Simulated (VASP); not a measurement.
Set up this calculation in VASP 6.6.1, as the native input.

```
Task                   : single point
Functional             : r2SCAN
Potentials or basis    : VASP PAW PBE potentials, release 64 (Al, N)
Cutoff                 : 580 eV
k mesh                 : 9 × 9 × 1
Occupations            : gaussian, width 0.02 eV
Spin                   : no spin polarisation
Dipole correction      : yes
Further INCAR settings : ALGO = Normal; EDIFF = 1e-06; NBANDS = 11
```

AlN, a slab with vacuum:

```
Al N
1.0
     3.01000    0.00000    0.00000
    -1.50500    2.60674    0.00000
     0.00000    0.00000   28.00000
Al N
1 1
Direct
  0.33333 0.66667 0.51530
  0.66667 0.33333 0.48470
```

These files were run (other wordings do the same):

POSCAR

```
AlN
1.0
    3.0100000000      0.0000000000      0.0000000000
   -1.5050000000      2.6067364654      0.0000000000
    0.0000000000      0.0000000000     28.0000000000
Al N
1 1
Direct
    0.3333333333      0.6666666667      0.5153035714
    0.6666666667      0.3333333333      0.4846964286
```

INCAR.step1

```
SYSTEM = AlN
ALGO = Normal
DIPOL = 0.5 0.5 0.500
EDIFF = 1E-5
ENCUT = 580
GGA = PE
GGA_COMPAT = .FALSE.
IDIPOL = 3
ISMEAR = 0
LASPH = .TRUE.
LCHARG = .FALSE.
LDIPOL = .TRUE.
LREAL = .FALSE.
LWAVE = .TRUE.
NBANDS = 11
NELM = 120
NELMDL = -8
PREC = Accurate
SIGMA = 0.02
```

INCAR.step2

```
SYSTEM = AlN
ALGO = Normal
DIPOL = 0.5 0.5 0.500
EDIFF = 1E-6
ENCUT = 580
GGA_COMPAT = .FALSE.
IDIPOL = 3
ISIF = 2
ISMEAR = 0
ISTART = 1
LASPH = .TRUE.
LCHARG = .FALSE.
LDIPOL = .TRUE.
LMIXTAU = .TRUE.
LREAL = .FALSE.
LWAVE = .FALSE.
METAGGA = R2SCAN
NBANDS = 11
NELM = 120
PREC = Accurate
SIGMA = 0.02
```

KPOINTS

```
k-points
0
G
  9 9 1
  0 0 0
```

Potentials or basis: VASP PAW PBE potentials, release 64 (Al, N).

Run with:

```bash
$ cat potpaw_PBE.64/Al/POTCAR potpaw_PBE.64/N/POTCAR > POTCAR
$ cp INCAR.step1 INCAR
$ mpirun -np 1 vasp_std > vasp.out
$ cp INCAR.step2 INCAR
$ mpirun -np 1 vasp_std > vasp.out
```

Results of the run:

| Item | Value |
| --- | --- |
| Largest force | 5.773 eV/Å |
| Band gap on the k mesh | 0.06 eV |

Caveat: semilocal functionals underestimate gaps, and a narrow one can read as zero; the PAW data sets were made with another functional, which shifts forces and pressure a little.

Wall time 3.3 min on 1 thread of Intel Xeon 8481C, with other jobs on the host, peak memory 0.4 GiB.
